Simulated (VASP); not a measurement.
# Hf8HO16 (a cell with a defect) in VASP: notebook, part 3 of 3

VASP 6.6.1. Earlier steps stand in the parts before.

## (4) Single point, PBE

Contents of INCAR:

```
SYSTEM = Hf8HO16
PREC     = Accurate       ! precision mode
ENCUT    = 520            ! plane-wave cutoff, eV
EDIFF    = 1E-6           ! SCF threshold, eV
ISMEAR   = -1             ! smearing method
SIGMA    = 0.01           ! smearing width, eV
LREAL    = .FALSE.        ! projectors in reciprocal space
LASPH    = .TRUE.         ! aspherical terms in the spheres
NELM     = 120            ! most SCF steps
ALGO     = Normal         ! electronic algorithm
ISIF     = 2              ! what is computed and relaxed
LWAVE    = .FALSE.        ! write WAVECAR
LCHARG   = .TRUE.         ! write CHGCAR
GGA      = PE             ! functional
LELF     = .TRUE.         ! ELF
LVHAR    = .TRUE.       
NBANDS   = 106            ! bands
NELECT   = 176.0        
GGA_COMPAT= .FALSE.
```

Contents of KPOINTS:

```
Automatic mesh
0
Gamma
  1 1 1
  0.25 0.25 0.25
```

Contents of POSCAR:

```
Hf8HO16
1.0
   -0.8929106200      5.2124939800      5.2775973300
    4.2687115500      0.0000000000      5.2725637200
    5.1616221700      5.2124939800     -0.0050336100
Hf O H
8 16 1
Direct
    0.4501329371      0.2613306714      0.0158938841
    0.9425679039      0.7595802572      0.5282807972
    0.0184916352      0.7771620133      0.9298774217
    0.5123459948      0.2791959709      0.4488629810
    0.0594339312      0.2360792416      0.4871654531
    0.5594405673      0.7349544425      0.9907747483
    0.4946339934      0.7176606950      0.5562184432
    0.9886699082      0.2348365229      0.0514935953
    0.1401138967      0.8379488719      0.6076252882
    0.6458753134      0.3352795713      0.1070272348
    0.1106664258      0.4174472733      0.1285720280
    0.6118730297      0.9154835531      0.6354955092
    0.3705631663      0.6559472364      0.8973237656
    0.8746266495      0.1478421074      0.3896213334
    0.3946812692      0.0824391546      0.3678291558
    0.8972892100      0.5858759399      0.8606873047
    0.3029922573      0.0235923944      0.0475863730
    0.8076559154      0.5358397067      0.5357388255
    0.0428901285      0.1232069277      0.8030429348
    0.5507876502      0.6162351804      0.3040933371
    0.2003439752      0.4695198596      0.4587574095
    0.7048164220      0.9623968019      0.9662506398
    0.4585473271      0.3754646451      0.7021630781
    1.0038556450      0.8547934871      0.1903206982
    0.1573681968      0.8120409039      0.1605972544
```

Potentials or basis: VASP PAW PBE potentials, release 64 (Hf_pv, O, H).

Launch:

```bash
cat potpaw_PBE.64/Hf_pv/POTCAR potpaw_PBE.64/O/POTCAR potpaw_PBE.64/H/POTCAR > POTCAR
mpirun -np 1 vasp_std > vasp.out
```

OUTCAR:

```text
SYSTEM = Hf8HO16
   PREC = Accurate
   ENCUT = 520
   EDIFF = 1E-6
   ISMEAR = -1
   LREAL = .FALSE.
   LASPH = .TRUE.
   NELM = 120
   ISIF = 2
   GGA = PE
   NELECT = 176.0

 ion  position               nearest neighbor table
   1  0.450  0.261  0.016-  23 2.06  22 2.07  10 2.15  11 2.18  17 2.24  13 2.27  15 2.27   6 3.34
                             8 3.43   7 3.45   4 3.45   3 3.47   5 3.49   6 3.59
   2  0.943  0.760  0.528-  21 2.08  12 2.12   9 2.13  16 2.15  18 2.16  24 2.17  14 2.24   3 3.28
                             5 3.36   7 3.41   6 3.42   4 3.48   8 3.58   5 3.59
   3  0.018  0.777  0.930-  22 2.03   9 2.08  24 2.15  11 2.15  19 2.18  16 2.20  13 2.29   2 3.28
                             5 3.39   6 3.41   7 3.45   1 3.47   8 3.48   8 3.48
   4  0.512  0.279  0.449-  21 2.05  23 2.06  12 2.15  20 2.16  10 2.21  15 2.27  14 2.32   7 3.33
                             5 3.42   6 3.44   1 3.45   2 3.48   8 3.53   7 3.59
   5  0.059  0.236  0.487-  19 2.06  18 2.07  15 2.16  14 2.18  21 2.18   9 2.29  11 2.31   2 3.36
                             3 3.39   4 3.42   8 3.45   7 3.48   1 3.49   2 3.59
   6  0.559  0.735  0.991-  17 2.05  20 2.06  13 2.14  16 2.18  22 2.19  12 2.29  10 2.29   1 3.34
                             8 3.39   3 3.41   2 3.42   4 3.44   7 3.47   1 3.59
   7  0.495  0.718  0.556-  18 2.04  20 2.07  15 2.16  23 2.18  13 2.20  12 2.26   9 2.29   4 3.33
                             2 3.41   1 3.45   3 3.45   6 3.47   5 3.48   4 3.59
   8  0.989  0.235  0.051-  17 2.09  19 2.09  16 2.10  14 2.16  11 2.19  10 2.22  24 2.28   6 3.39
                             1 3.43   5 3.45   3 3.48   3 3.48   4 3.53   2 3.58
   9  0.140  0.838  0.608-   3 2.08   2 2.13   5 2.29   7 2.29
  10  0.646  0.335  0.107-   1 2.15   4 2.21   8 2.22   6 2.29
  11  0.111  0.417  0.129-   3 2.15   1 2.18   8 2.19   5 2.31
  12  0.612  0.915  0.635-   2 2.12   4 2.15   7 2.26   6 2.29
  13  0.371  0.656  0.897-   6 2.14   7 2.20   1 2.27   3 2.29
  14  0.875  0.148  0.390-   8 2.16   5 2.18   2 2.24   4 2.32
  15  0.395  0.082  0.368-   5 2.16   7 2.16   1 2.27   4 2.27
  16  0.897  0.586  0.861-   8 2.10   2 2.15   6 2.18   3 2.20
  17  0.303  0.024  0.048-   6 2.05   8 2.09   1 2.24
  18  0.808  0.536  0.536-   7 2.04   5 2.07   2 2.16
  19  0.043  0.123  0.803-   5 2.06   8 2.09   3 2.18
  20  0.551  0.616  0.304-   6 2.06   7 2.07   4 2.16
  21  0.200  0.470  0.459-   4 2.05   2 2.08   5 2.18
  22  0.705  0.962  0.966-   3 2.03   1 2.07   6 2.19
  23  0.459  0.375  0.702-   4 2.06   1 2.06   7 2.18
  24  0.004  0.855  0.190-  25 0.99   3 2.15   2 2.17   8 2.28
  25  0.157  0.812  0.161-  24 0.99

  LATTYP: Found a base centered monoclinic cell.
 ALAT       =    10.3232492488
 B/A-ratio  =     1.0098552993
 C/A-ratio  =     0.6571515129
 COS(beta)  =    -0.6284796796

  Lattice vectors:

 A1 = (  -5.1616221700,   5.2124939800,   0.0050336100)
 A2 = (  -5.1616221700,  -5.2124939800,   0.0050336100)
 A3 = (   4.2687115500,   0.0000000000,   5.2725637200)

Analysis of symmetry for initial positions (statically):
=====================================================================
 Subroutine PRICEL returns:
 Original cell was already a primitive cell.

 Routine SETGRP: Setting up the symmetry group for a
 base centered monoclinic supercell.

 Subroutine GETGRP returns: Found  1 space group operations
 (whereof  1 operations were pure point group operations)
 out of a pool of  4 trial point group operations.

The static configuration has the point symmetry C_1 .

Analysis of symmetry for dynamics (positions and initial velocities):
=====================================================================
 Subroutine PRICEL returns:
 Original cell was already a primitive cell.

 Routine SETGRP: Setting up the symmetry group for a
 base centered monoclinic supercell.

[... 121 lines left out ...]
   ISPIN  =      1    spin polarized calculation?
   LNONCOLLINEAR =      F non collinear calculations
   LSORBIT =      F    spin-orbit coupling
   LASPH  =      T    aspherical Exc in radial PAW
   ENCUT  =  520.0 eV  38.22 Ry    6.18 a.u.  13.89 12.61 13.64*2*pi/ulx,y,z
   NELM   =    120;   NELMIN=  2; NELMDL= -5     # of ELM steps
   EDIFF  = 0.1E-05   stopping-criterion for ELM
   LREAL  =      F    real-space projection
   EDIFFG = 0.1E-04   stopping-criterion for IOM
   NSW    =      0    number of steps for IOM
   IBRION =     -1    ionic relax: 0-MD 1-quasi-New 2-CG
   NFREE  =      0    steps in history (QN), initial steepest desc. (CG)
   ISIF   =      2    stress and relaxation
   ISYM   =      2    0-nonsym 1-usesym 2-fastsym
   POTIM  = 0.5000    time-step for ionic-motion
   TEBEG  =    0.0;   TEEND  =   0.0 temperature during run
   PSTRESS=    0.0 pullay stress
   NELECT =     176.0000    total number of electrons
   NUPDOWN=      -1.0000    fix difference up-down
   EMIN   =  10.00;   EMAX   =-10.00  energy-range for DOS
   EFERMI =   0.00;   METHOD = LEGACY
   ISMEAR =    -1;   SIGMA  =   0.01  broadening in eV -4-tet -1-fermi 0-gaus
   EFERMI_NEDOS =   21; number of points for ismear=-14 and -15
   IALGO  =     38    algorithm
   IMIX   =      4    mixing-type and parameters
     AMIX     =   0.40;   BMIX     =  1.00
     AMIX_MAG =   1.60;   BMIX_MAG =  1.00
  volume/ion in A,a.u.               =      11.36        76.64
  Fermi-wavevector in a.u.,A,eV,Ry     =   1.395844  2.637763 26.509332  1.948381
  Thomas-Fermi vector in A             =   2.519256
   LORBIT       =      0    0 simple, 1 ext, 2 COOP (PROOUT), +10 PAW based schemes
   GGA     = PE    functional components
   LHFCALC =     F    Hartree Fock is set to
   AEXX    =    0.0000 exact exchange contribution
   IVDW    =     0    specifies the selected vdW correction
   LEPSILON=     F    determine dielectric tensor
   LRPA    =     F    only Hartree local field effects (RPA)
 non-spin polarized calculation
  energy-cutoff  :      520.00
  volume of cell :      283.94
 maximum number of plane-waves:      7636
 NGX is ok and might be reduce to    56
   NGX = 27   NGY = 25   NGZ = 27

 number of electron     176.0000028 magnetization

 Free energy of the ion-electron system (eV)
  ---------------------------------------------------
  ext. energy  EPLUGINS =         0.00000000
  ---------------------------------------------------
  free energy    TOTEN  =      -251.75169693 eV

  energy without entropy =     -251.75169693  energy(sigma->0) =     -251.75169693

 E-fermi :   3.1319     XC(G=0): -11.2907

 val. band max:        2.8592519682   @ k =  -0.0000  -0.2500  -0.0000
 cond. band min:       7.2250698089   @ k =  -0.0000  -0.2500  -0.0000
 fundamental gap:      4.3658178407
 Fermi energy:         3.1318517038

 k-point     1 :       0.2500    0.2500    0.2500
  band No.  band energies     occupation
      1     -26.7556      2.00000
      2     -26.6212      2.00000
      3     -26.5776      2.00000
      4     -26.5522      2.00000
      5     -26.5402      2.00000
      6     -26.5200      2.00000
[... 92 lines left out ...]
     99       8.7274      0.00000
    100       8.9371      0.00000

 k-point     2 :      -0.0000   -0.2500   -0.0000
  band No.  band energies     occupation
      1     -26.7593      2.00000
      2     -26.6229      2.00000
      3     -26.5730      2.00000
      4     -26.5505      2.00000
      5     -26.5339      2.00000
      6     -26.5231      2.00000
[... 92 lines left out ...]
     99       8.7378      0.00000
    100       8.9699      0.00000
 [bands above 100 left out]

------------------------ aborting loop because EDIFF is reached ----------------------------------------

  FORCE on cell =-STRESS in cart. coord.  units (eV):
  Direction    XX          YY          ZZ          XY          YZ          ZX
  --------------------------------------------------------------------------------------
  -------------------------------------------------------------------------------------
  Total      -11.5312716     -8.8458837    -14.9063032      0.8590728     -0.2009047     -0.9769241
  in kB      -65.0670953    -49.9143528    -84.1112662      4.8474598     -1.1336379     -5.5124546
  external PRESSURE =     -66.3642381 kB  Pullay stress =       0.0000000 kB

 VOLUME and BASIS-vectors are now :
 -----------------------------------------------------------------------------
  energy-cutoff  :      520.00
  volume of cell :      283.94
      direct lattice vectors                 reciprocal lattice vectors
    -0.892910620  5.212493980  5.277597330    -0.096792351  0.095923372  0.078363895
     4.268711550  0.000000000  5.272563720     0.096977163 -0.095923372  0.111147536
     5.161622170  5.212493980 -0.005033610     0.096792351  0.095923372 -0.078363895

 POSITION                                       TOTAL-FORCE (eV/Angst)
 -----------------------------------------------------------------------------------
      0.79565      2.42916      3.75342        -0.066201     -0.093666      0.028704
      5.12759      7.66679      8.97677        -0.068461     -0.010661      0.028419
      8.10065      4.94337      4.19055        -0.042358      0.029860      0.063698
      3.05119      5.01030      4.17377         0.032095      0.064268      0.147138
      3.46925      2.84915      1.55596         0.099392      0.099922     -0.012070
      7.75178      8.08049      6.82261         0.014357      0.097962     -0.000475
[... 17 lines left out ...]
      4.62779      1.01214      4.52634         0.089915     -0.110785     -0.088358
      4.15480      1.65739      5.11126        -0.077387      0.060976     -0.091193
 -----------------------------------------------------------------------------------
    total drift:                                0.000208      0.001015     -0.001610

  FREE ENERGIE OF THE ION-ELECTRON SYSTEM (eV)
  ---------------------------------------------------
  free  energy   TOTEN  =      -251.7516969330 eV

  energy  without entropy=     -251.7516969330  energy(sigma->0) =     -251.75169693
```

Wall time 2.7 min (1 thread of Intel Xeon 8481C, shared host); peak memory 0.4 GiB.

What came out:

| Item | Value |
| --- | --- |
| Free energy | -251.7517 eV |
| Largest force | 0.168 eV/Å |

Forces on the atoms (eV/Å):
```
Hf  -0.066 -0.094  0.029
Hf  -0.068 -0.011  0.028
Hf  -0.042  0.030  0.064
Hf   0.032  0.064  0.147
Hf   0.099  0.100 -0.012
Hf   0.014  0.098  0.000
Hf   0.012 -0.056 -0.104
Hf  -0.018  0.022 -0.090
O    0.070 -0.009 -0.036
O    0.045 -0.022 -0.085
O   -0.065 -0.006 -0.001
O   -0.031  0.009 -0.043
O   -0.032  0.013  0.035
O   -0.063  0.015  0.043
O    0.033 -0.014  0.042
O    0.033 -0.043  0.029
O    0.025  0.063  0.118
O    0.006  0.070  0.072
O   -0.001 -0.061  0.026
O    0.033 -0.103  0.005
O   -0.012 -0.075 -0.064
O    0.012 -0.042 -0.039
O   -0.028  0.099  0.016
O    0.090 -0.111 -0.088
H   -0.077  0.061 -0.091
```

Levels at points of the mesh, in eV from the Fermi level:
| k point | band 85 | band 86 | band 87 | band 88 | band 89 | band 90 | band 91 | band 92 |
| --- | --- | --- | --- | --- | --- | --- | --- | --- |
| (0.25, 0.25, 0.25) | -0.82 | -0.75 | -0.66 | -0.30 | 4.19 | 4.27 | 4.45 | 4.62 |

Caveat: the k points lie up to 0.55 Å⁻¹ apart; the cell carries a net charge on a neutralising background, which shifts energy and pressure; the cell is charged against a uniform background, so pressure and absolute levels hang on convention; spin-orbit coupling is left out, which moves the levels of the heavy elements.
